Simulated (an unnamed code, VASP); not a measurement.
## Sn: VASP beside the unnamed code

```
CELL_PARAMETERS angstrom
-3.27078 -3.27078 0.00000
3.27078 -3.27078 0.00000
0.00000 0.00000 13.08312
ATOMIC_POSITIONS crystal
Sn 0.00000 0.00000 0.25000
Sn 0.50000 0.50000 0.50000
Sn 0.00000 0.00000 0.75000
Sn 0.50000 0.50000 0.00000
Sn 0.50000 0.00000 0.37500
Sn 0.00000 0.50000 0.62500
Sn 0.50000 0.00000 0.87500
Sn 0.00000 0.50000 0.12500
```

Alike in both runs: task single point; functional PBEsol; k mesh 13 × 13 × 5; occupations gaussian, width 0.15 eV; no spin polarisation.

|  | VASP | unnamed code |
| --- | --- | --- |
| version | VASP 6.6.1 | unnamed code |
| potentials or method | VASP PAW PBE potentials, release 64 (Sn_d) | scalar-relativistic, plane waves, PAW |
| plane-wave cutoff (eV) | 520 | 420 |
| valence electrons in the cell | 112 | 112 |

|  | VASP | unnamed code | unnamed code less VASP |
| --- | --- | --- | --- |
| gap on the k mesh at the Fermi level (eV) | none | none | - |
| pressure (GPa) | -0.1 | 0.0 | +0.07 |

VASP's potentials were made for PBE, not for PBEsol. A gap of «none» marks a metal or a gap that the smearing closes. The functional is the same, so the differences come from potentials, cutoffs and numerics.

Cost of the runs:

- unnamed code: 48 s of wall time on 2 threads of an Intel Xeon Platinum 8375C (Ice Lake), started by `dft run input.yaml --threads 2 --pin off --max-ram 5120MiB --backend cpu --events-out ev --progress --plain --runs-dir out`.

Each time is that of a single run on a host shared with other jobs, which can slow it. A time includes anything else that the run computed. The unnamed code was a development build.
